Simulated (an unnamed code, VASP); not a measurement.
BaTiO3: VASP beside the unnamed code

```xyz
5
Lattice="2.8277 1.6326 2.3177 -2.8277 1.6326 2.3177 0.0000 -3.2651 2.3177" Properties=species:S:1:pos:R:3 pbc="T T T"
Ba    0.0000    0.0000    0.0128
Ti    0.0000    0.0000    3.5757
O     0.0000   -1.6061    4.5488
O    -1.3909    0.8030    4.5488
O     1.3909    0.8030    4.5488
```

Alike in both runs: functional r2SCAN; k mesh 6 × 6 × 6; occupations gaussian, width 0.02 eV; no spin polarisation.

The unnamed code relaxed the structure, and its values are those at the end. VASP's run is a single point on that final structure, the one shown.

|  | VASP | unnamed code |
| --- | --- | --- |
| version | VASP 6.6.1 | unnamed code |
| potentials or method | VASP PAW PBE potentials, release 64 (Ba_sv, Ti_sv, O_h) | scalar-relativistic, plane waves, PAW |
| plane-wave cutoff (eV) | 1480 | 500 |
| valence electrons in the cell | 40 | 40 |

|  | VASP | unnamed code | unnamed code less VASP |
| --- | --- | --- | --- |
| gap on the k mesh at the Fermi level (eV) | 2.76 | 2.78 | +0.012 |
| least direct gap on the mesh (eV) | 3.16 | 3.14 | -0.025 |
| pressure (GPa) | 3.6 | 1.8 | -1.86 |
| rms of the force components (eV/Å) | 0.047 | 0.000 | -0.0468 |

VASP's potentials were made for PBE, not for r2SCAN. The unnamed code's warnings: stress scf threshold loose.

Spin-orbit coupling is off throughout.

Cost of the runs:

|  | VASP | unnamed code |
| --- | --- | --- |
| wall time | not given | 73 s |
| run on | 1 core | 1 thread |
| processor | Intel Xeon Platinum 8488C (Sapphire Rapids) | AMD EPYC 7R43 (Zen 3) |
| launch command | `mpirun -np 1 vasp_std > vasp.out` | `dft run input.yaml --threads 1 --pin off --max-ram 2560MiB --backend cpu --events-out ev --progress --plain --runs-dir out` |

Each time is that of a single run on a host shared with other jobs, which can slow it. The unnamed code's time covers its whole relaxation, of 6 steps. The unnamed code was a development build. These times show the scale of the cost.
